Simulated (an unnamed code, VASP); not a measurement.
# Y: VASP beside the unnamed code

File INCAR:

```
PREC     = Accurate       # precision mode
ENCUT    = 520            # plane-wave cutoff, eV
EDIFF    = 1E-6           # SCF threshold, eV
ISMEAR   = -1             # smearing method
SIGMA    = 0.1            # smearing width, eV
LREAL    = False          # projectors in reciprocal space
LASPH    = True           # aspherical terms in the spheres
NELM     = 60             # most SCF steps
ALGO     = Normal         # electronic algorithm
ISIF     = 2              # what is computed and relaxed
LWAVE    = False          # write WAVECAR
LCHARG   = False          # write CHGCAR
GGA      = CA             # functional
NBANDS   = 18             # bands
```

File KPOINTS:

```
Automatic mesh
0
Gamma
  17 17 10
```

File POSCAR:

```
Y
1.0
    3.5392700426      0.0000000000      0.0000000000
   -1.7696350213      3.0650977678      0.0000000000
    0.0000000000      0.0000000000      5.5248319794
Y
2
Direct
    0.3333333333      0.6666666667      0.2500000000
    0.6666666667      0.3333333333      0.7500000000
```

Input for the unnamed code:

```yaml
crystal:
  lattice:
    - [3.5392700426, 0.0, 0.0]
    - [-1.7696350213, 3.0650977678, 0.0]
    - [0.0, 0.0, 5.5248319794]
  atoms:
    - { symbol: "Y", position: [0.3333333333, 0.6666666667, 0.25] }
    - { symbol: "Y", position: [0.6666666667, 0.3333333333, 0.75] }
hamiltonian:
  xc: lda
  pseudopotentials:
    kind: paw
    paw:
      "Y": "pseudopotentials/Y.paw"
basis:
  ecutwfc: 420
  fft_grid_basis: typed
kpoints:
  mp_grid: { grid: [17, 17, 10], shift: [0, 0, 0] }
magnetization:
  spin_polarized: false
scf:
  occupations: { method: fermi_dirac, width: 0.1 }
  lower_state_search: "off"
output:
  stress: true
  write_density: true
  write_potential: true
  elf: true
  volumetric_format: npy
```

Alike in both runs: task single point; functional LDA; k mesh 17 × 17 × 10; occupations fermi-dirac, width 0.1 eV; no spin polarisation.

|  | VASP | unnamed code |
| --- | --- | --- |
| version | VASP 6.6.1 | unnamed code |
| potentials or method | VASP PAW LDA potentials, release 64 (Y_sv), cutoff 520 eV | plane waves (420 eV) with PAW, scalar-relativistic |
| valence electrons in the cell | 22 | 22 |

VASP gave:

* pressure (GPa): -0.1
* traceless stress, the component that is largest in VASP (GPa): 0.08

Question: Which values does the unnamed code return?

Answer: Pressure (GPa): 0.0; traceless stress, the component that is largest in VASP (GPa): 0.06.

LDA's correlation is that of Perdew and Zunger in VASP and of Perdew and Wang (1992) in the unnamed code.

Run times:

- unnamed code: 5.2 s of wall time on 2 threads of an Intel Xeon Platinum 8259CL (Skylake/Cascade Lake), started by `dft run input.yaml --threads 2 --pin off --max-ram 5120MiB --backend cpu --events-out ev --progress --plain --runs-dir out`.

Each time is that of a single run on a host shared with other jobs, which can slow it. A time includes anything else that the run computed. The unnamed code was a development build.
